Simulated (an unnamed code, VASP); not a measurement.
**One calculation of Zr3H, two programs**

```
Zr H
1.0
     4.66994   -2.93370   -0.00214
     4.66994    2.93370   -0.00214
    -0.00965    0.00000    5.23049
Zr H
6 2
Direct
  0.37473 0.62527 0.50000
  0.97712 0.68989 0.99064
  0.31011 0.02288 0.00936
  0.65432 0.34568 0.00000
  0.71815 0.94937 0.49131
  0.05063 0.28185 0.50869
  0.29567 0.37583 0.78631
  0.62417 0.70433 0.21369
```

Change from the starting cell: the structure that the rattled cell fell into.

Alike in both runs: functional PBE; k mesh 6 × 6 × 6; occupations gaussian, width 0.1 eV; no spin polarisation.

The unnamed code relaxed the structure, and its values are those at the end. VASP's run is a single point on that final structure, the one shown.

|  | VASP | unnamed code |
| --- | --- | --- |
| version | VASP 6.6.1 | unnamed code |
| potentials or method | VASP PAW PBE potentials, release 64 (Zr_sv, H) | scalar-relativistic, plane waves, PAW |
| plane-wave cutoff (eV) | 520 | 420 |
| valence electrons in the cell | 74 | 74 |

```csv
,VASP,unnamed code,unnamed code less VASP
gap on the k mesh at the Fermi level (eV),none,none,-
pressure (GPa),0.0,0.0,-0.01
```

A gap of «none» marks a metal or a gap that the smearing closes. The functional is the same, so the differences come from potentials, cutoffs and numerics.

Run times:

|  | unnamed code | VASP |
| --- | --- | --- |
| wall time | 128 s | not given |
| run on | 1 thread | 1 core |
| processor | Intel Xeon 6975P-C (Granite Rapids) | Intel Xeon 6975P-C (Granite Rapids) |
| launch command | `dft run input.yaml --threads 1 --pin off --max-ram 2560MiB --backend cpu --events-out ev --progress --plain --runs-dir out` | `mpirun -np 1 vasp_std > vasp.out` |

Each time is that of a single run on a host shared with other jobs, which can slow it. The unnamed code's time covers its whole relaxation, of 6 steps. The unnamed code was a development build. These times show the scale of the cost.
